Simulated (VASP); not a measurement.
# WF (P-6m2) in VASP: single point with PBEsol

Aim: the single point of WF with PBEsol.

All numbers are computed with VASP 6.6.1; they aren't measurements. Logs are shortened: lines on timing, memory, paths and dates and some standing lists are left out, and cuts for length are marked.

## Step 1: The cell of the first run

The structure is hexagonal, space group P-6m2 (No. 187). Conventional cell: a = 3.041 Å, b = 3.041 Å, c = 2.970 Å, α = 90.00°, β = 90.00°, γ = 120.00°. F (site symmetry -6m2) has 6 W at 2.30 Å and 8 F at 2.97 to 3.04 Å within 3.1 Å. Within 3.1 Å of W (site symmetry -6m2) lie 6 F at 2.30 Å and 8 W at 2.97 to 3.04 Å.

## Step 2: Single point, PBEsol, non-collinear spin, typed start, spin-orbit coupling

Input file INCAR:

```
ALGO = Normal
EDIFF = 1E-7
ENCUT = 520
GGA = PS
GGA_COMPAT = False
ISIF = 2
ISMEAR = 0
KPAR = 2
LASPH = True
LCHARG = True
LMAXMIX = 4
LORBIT = 11
LORBMOM = True
LREAL = False
LSORBIT = True
LVHAR = True
LWAVE = False
MAGMOM = 0 0 0 0 0 1
NBANDS = 33
NELM = 150
PREC = Accurate
SIGMA = 0.0994
```

Input file KPOINTS:

```
k-points
0
Gamma
  11 11 10
```

Input file POSCAR:

```
WF
1.0
    1.5206208100      2.6337914800      0.0000000000
   -1.5206208100      2.6337914800      0.0000000000
    0.0000000000      0.0000000000      2.9701811100
F W
1 1
Direct
    0.0000000000      0.0000000000      0.0000000000
    0.6666700000      0.6666600000      0.5000000000
```

Potentials or basis: VASP PAW PBE potentials, release 64 (F, W_sv).

Run with:

```
$ cat potpaw_PBE.64/F/POTCAR potpaw_PBE.64/W_sv/POTCAR > POTCAR
$ mpirun -np 2 vasp_ncl > vasp.out
```

OUTCAR:

```text
EDIFF = 1E-7
   ENCUT = 520
   GGA = PS
   ISIF = 2
   ISMEAR = 0
   LASPH = True
   LORBIT = 11
   LREAL = False
   LSORBIT = True
   NELM = 150
   PREC = Accurate

 ion  position               nearest neighbor table
   1  0.000  0.000  0.000-   2 2.30   2 2.30   2 2.30   2 2.30   2 2.30   2 2.30
   2  0.667  0.667  0.500-   1 2.30   1 2.30   1 2.30   1 2.30   1 2.30   1 2.30

  LATTYP: Found a hexagonal cell.
 ALAT       =     3.0412407350
 C/A-ratio  =     0.9766346596

  Lattice vectors:

 A1 = (   1.5206208100,  -2.6337914800,   0.0000000000)
 A2 = (   1.5206208100,   2.6337914800,   0.0000000000)
 A3 = (   0.0000000000,   0.0000000000,   2.9701811100)

Analysis of symmetry for initial positions (statically):
=====================================================================
 Subroutine PRICEL returns:
 Original cell was already a primitive cell.

 Routine SETGRP: Setting up the symmetry group for a
 hexagonal supercell.

 Subroutine GETGRP returns: Found  4 space group operations
 (whereof  4 operations were pure point group operations)
 out of a pool of 24 trial point group operations.

The static configuration has the point symmetry C_2v.

Analysis of symmetry for dynamics (positions and initial velocities):
=====================================================================
 Subroutine PRICEL returns:
 Original cell was already a primitive cell.

 Routine SETGRP: Setting up the symmetry group for a
 hexagonal supercell.

 Subroutine GETGRP returns: Found  4 space group operations
 (whereof  4 operations were pure point group operations)
 out of a pool of 24 trial point group operations.

The dynamic configuration has the point symmetry C_2v.

Analysis of structural, dynamic, and magnetic symmetry:
=====================================================================
 Subroutine PRICEL returns:
 Original cell was already a primitive cell.

 Routine SETGRP: Setting up the symmetry group for a
 hexagonal supercell.

 Subroutine GETGRP returns: Found  2 space group operations
 (whereof  2 operations were pure point group operations)
 out of a pool of 24 trial point group operations.

The overall configuration has the point symmetry C_1h.

 Subroutine INISYM returns: Found  2 space group operations
 (whereof  2 operations are pure point group operations),
 and found     1 'primitive' translations

----------------------------------------------------------------------------------------

                                     Primitive cell

  volume of cell :      23.7911

  direct lattice vectors                    reciprocal lattice vectors
     1.520620810  2.633791480  0.000000000     0.328813072  0.189840389  0.000000000
    -1.520620810  2.633791480  0.000000000    -0.328813072  0.189840389  0.000000000
     0.000000000  0.000000000  2.970181110     0.000000000  0.000000000  0.336679806

  length of vectors
     3.041240735  3.041240735  2.970181110     0.379680668  0.379680668  0.336679806

  position of ions in fractional coordinates (direct lattice)
     0.000000000  0.000000000  0.000000000
     0.666670000  0.666660000  0.500000000

  ion indices of the primitive-cell ions
   primitive index   ion index
                 1           1
                 2           2

----------------------------------------------------------------------------------------

 KPOINTS: k-points

Automatic generation of k-mesh.
 Grid dimensions read from file:
 generate k-points for:   11   11   10

 Generating k-lattice:

  Cartesian coordinates                     Fractional coordinates (reciprocal lattice)
[... 88 lines left out ...]
   IVDW    =     0    specifies the selected vdW correction
   LEPSILON=     F    determine dielectric tensor
   LRPA    =     F    only Hartree local field effects (RPA)
 Gauss-broadening in eV      SIGMA  =   0.10
  energy-cutoff  :      520.00
  volume of cell :       23.79
 maximum number of plane-waves:      1320
   NGX = 11   NGY = 11   NGZ = 11

 number of electron      21.0000002 magnetization       0.0000000      0.0000000      0.0000397

 number of electron      21.0000002 magnetization       0.0000000      0.0000000     -0.0000329

 number of electron      21.0000002 magnetization      -0.0000000      0.0000000     -0.0000329

 Free energy of the ion-electron system (eV)
  ---------------------------------------------------
  ext. energy  EPLUGINS =         0.00000000
  ---------------------------------------------------
  free energy    TOTEN  =       -14.78130644 eV

  energy without entropy =      -14.77293869  energy(sigma->0) =      -14.77712256

 E-fermi :  10.0157     XC(G=0): -13.1276

 val. band max:       10.0122723770   @ k =  -0.2727   0.3636   0.4000
 cond. band min:      10.0241731259   @ k =  -0.4545   0.2727   0.2000
 fundamental gap:      0.0119007489
 Fermi energy:        10.0156704512

 k-point     1 :       0.0000    0.0000    0.0000
  band No.  band energies     occupation
      1     -64.7698      1.00000
      2     -64.7698      1.00000
      3     -34.7553      1.00000
      4     -34.7553      1.00000
      5     -26.0460      1.00000
      6     -26.0460      1.00000
[... 853 lines left out ...]
     32      23.6126      0.00000
     33      24.5228      0.00000

 [... further k-points ...]
[... 5 lines left out ...]
  --------------------------------------------------------------------------------------
  -------------------------------------------------------------------------------------
  Total        2.2039439      2.2038567      4.8453885     -0.0000841      0.0000000      0.0000000
  in kB      148.4211798    148.4153031    326.3051605     -0.0056630      0.0000000      0.0000000
  external PRESSURE =     207.7138811 kB  Pullay stress =       0.0000000 kB

 VOLUME and BASIS-vectors are now :
 -----------------------------------------------------------------------------
  energy-cutoff  :      520.00
  volume of cell :       23.79
      direct lattice vectors                 reciprocal lattice vectors
     1.520620810  2.633791480  0.000000000     0.328813072  0.189840389  0.000000000
    -1.520620810  2.633791480  0.000000000    -0.328813072  0.189840389  0.000000000
     0.000000000  0.000000000  2.970181110     0.000000000  0.000000000  0.336679806

 POSITION                                       TOTAL-FORCE (eV/Angst)
 -----------------------------------------------------------------------------------
      0.00000      0.00000      0.00000        -0.000024      0.000016      0.000000
      0.00002      3.51171      1.48509         0.000024     -0.000016      0.000000
 -----------------------------------------------------------------------------------
    total drift:                                0.000000      0.000000     -0.000000

  FREE ENERGIE OF THE ION-ELECTRON SYSTEM (eV)
  ---------------------------------------------------
  free  energy   TOTEN  =       -14.7813064376 eV

  energy  without entropy=      -14.7729386854  energy(sigma->0) =      -14.77712256

 orbital moment (x)

 # of ion     p       d       tot
 ----------------------------------------
  1         0.000   0.000   0.000
  2         0.000   0.000   0.000
 ----------------------------------------
            0.000   0.000   0.000

 orbital moment (y)

 # of ion     p       d       tot
 ----------------------------------------
  1         0.000   0.000   0.000
  2         0.000   0.000   0.000
 ----------------------------------------
            0.000   0.000   0.000

 orbital moment (z)

 # of ion     p       d       tot
 ----------------------------------------
  1        -0.000   0.000  -0.000
  2         0.000  -0.000  -0.000
 ----------------------------------------
            0.000  -0.000  -0.000

 Spin-Orbit-Coupling matrix elements

 Ion:    1  E_soc:      0.0009103
 l=   1
     0.0000000     0.0001373     0.0001805
     0.0001373     0.0000000     0.0001373
     0.0001805     0.0001373     0.0000000
 l=   2
     0.0000000     0.0000000     0.0000000     0.0000000     0.0000000
     0.0000000     0.0000000     0.0000000     0.0000000     0.0000000
     0.0000000     0.0000000     0.0000000     0.0000000     0.0000000
     0.0000000     0.0000000     0.0000000     0.0000000     0.0000000
     0.0000000     0.0000000     0.0000000     0.0000000     0.0000000
 l=   3
     0.0000000     0.0000000     0.0000000     0.0000000     0.0000000     0.0000000     0.0000000
     0.0000000     0.0000000     0.0000000     0.0000000     0.0000000     0.0000000     0.0000000
     0.0000000     0.0000000     0.0000000     0.0000000     0.0000000     0.0000000     0.0000000
     0.0000000     0.0000000     0.0000000     0.0000000     0.0000000     0.0000000     0.0000000
     0.0000000     0.0000000     0.0000000     0.0000000     0.0000000     0.0000000     0.0000000
     0.0000000     0.0000000     0.0000000     0.0000000     0.0000000     0.0000000     0.0000000
     0.0000000     0.0000000     0.0000000     0.0000000     0.0000000     0.0000000     0.0000000

 Ion:    2  E_soc:     -1.7995296
 l=   1
     0.0000000    -0.2286343    -0.2311286
    -0.2286343     0.0000000    -0.2286342
    -0.2311286    -0.2286342     0.0000000
 l=   2
     0.0000000    -0.0127313     0.0000000    -0.0127312    -0.0578640
    -0.0127313     0.0000000    -0.0436237    -0.0153315    -0.0127313
     0.0000000    -0.0436237     0.0000000    -0.0436233     0.0000000
    -0.0127312    -0.0153315    -0.0436233     0.0000000    -0.0127312
    -0.0578640    -0.0127313     0.0000000    -0.0127312     0.0000000
 l=   3
     0.0000000     0.0000000     0.0000000     0.0000000     0.0000000     0.0000000     0.0000000
     0.0000000     0.0000000     0.0000000     0.0000000     0.0000000     0.0000000     0.0000000
     0.0000000     0.0000000     0.0000000     0.0000000     0.0000000     0.0000000     0.0000000
     0.0000000     0.0000000     0.0000000     0.0000000     0.0000000     0.0000000     0.0000000
     0.0000000     0.0000000     0.0000000     0.0000000     0.0000000     0.0000000     0.0000000
     0.0000000     0.0000000     0.0000000     0.0000000     0.0000000     0.0000000     0.0000000
     0.0000000     0.0000000     0.0000000     0.0000000     0.0000000     0.0000000     0.0000000

 total charge

# of ion       s       p       d       tot
------------------------------------------
    1        1.805   4.257   0.000   6.062
    2        2.334   6.160   3.375  11.869
--------------------------------------------------
tot          4.139  10.417   3.375  17.930

 magnetization (x)

# of ion       s       p       d       tot
------------------------------------------
    1        0.000   0.000   0.000   0.000
    2        0.000   0.000   0.000   0.000
--------------------------------------------------
tot          0.000   0.000   0.000   0.000

 magnetization (y)

# of ion       s       p       d       tot
------------------------------------------
    1        0.000   0.000   0.000   0.000
    2        0.000   0.000   0.000   0.000
--------------------------------------------------
tot          0.000   0.000   0.000   0.000

 magnetization (z)

# of ion       s       p       d       tot
------------------------------------------
    1       -0.000  -0.000   0.000  -0.000
    2       -0.000   0.000  -0.000  -0.000
--------------------------------------------------
tot         -0.000  -0.000  -0.000  -0.000
```

Run time: 3 min. Hardware: 2 MPI ranks of Intel Xeon 6975P-C (Granite Rapids), shared host; peak memory 0.8 GiB.

What came out:

- Free energy: -14.7813 eV
- Pressure: 20.8 GPa
- Net moment: 0.00 μB per cell
- Valence electrons inside the program's atomic spheres: F 6.06; W 11.87

Moments on the atoms (μB; x, y, z):
```
F   0.00 0.00 0.00
W   0.00 0.00 0.00
```

Caveat: the stress differs along the axes, from 15 to 33 GPa; the PAW data sets were made with another functional, which shifts forces and pressure a little.
